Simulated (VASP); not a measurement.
# GeW (P4/nmm) in VASP: notebook, part 3 of 3

VASP 6.6.1.

### Step 8. The runs side by side

```csv
task,cell,k mesh,cutoff (eV),smearing,gap on the mesh (eV),pressure (GPa),largest force (eV/Å)
single point,"a = 3.245, b = 3.245, c = 12.811 Å, 8 atoms, atomic positions A",5 × 5 × 2,520,gaussian 0.2 eV,none,0.3,0.04
single point,"a = 3.266, b = 3.266, c = 5.830 Å, 4 atoms, atomic positions B",12 × 12 × 6,520,gaussian 0.1 eV,none,0.3,0.01
single point,"a = 3.295, b = 3.295, c = 5.902 Å, 4 atoms, atomic positions C",12 × 12 × 6,520,gaussian 0.1 eV,none,-5.0,0.01
relaxation of cell and atoms,"relaxed from a = 3.250, b = 3.250, c = 13.180 Å, 8 atoms, atomic positions D",5 × 5 × 2,600,gaussian 0.2 eV,none,-0.4,0.04
single point,"a = 3.259, b = 3.259, c = 5.850 Å, 4 atoms, atomic positions E",6 × 6 × 3,500,gaussian 0.2 eV,none,0.2,0.05
single point,"a = 3.756, b = 3.756, c = 5.193 Å, 4 atoms, atomic positions F",5 × 5 × 4,500,gaussian 0.2 eV,none,-0.1,0.02
```

Alike in all rows: level PBE; potentials or basis VASP PAW PBE potentials, release 64 (Ge_d, W_sv); no spin polarisation.

Caveats: some runs use coarse meshes; spin-orbit coupling is left out, which moves the levels of the heavy elements; the cell stands under tension (at least some runs); the relaxation stopped at a loose force limit of 0.08 eV/Å, so its end isn't a converged minimum (at least some runs).

Total energies depend on the potentials used, so only differences within one code and one set of settings carry meaning.

Wall times: PBE single point (5 runs, 4 to 8 atoms), 27 s to 1.8 min each; PBE cell relaxation (8 atoms), 14 min. They ran on one MPI rank of AMD EPYC 9R45 (Zen 5) or Intel Xeon 8481C. Launch command: `mpirun -np 1 vasp_std > vasp.out`. This isn't a like-for-like benchmark. The hosts were shared with other jobs, which can slow a run.
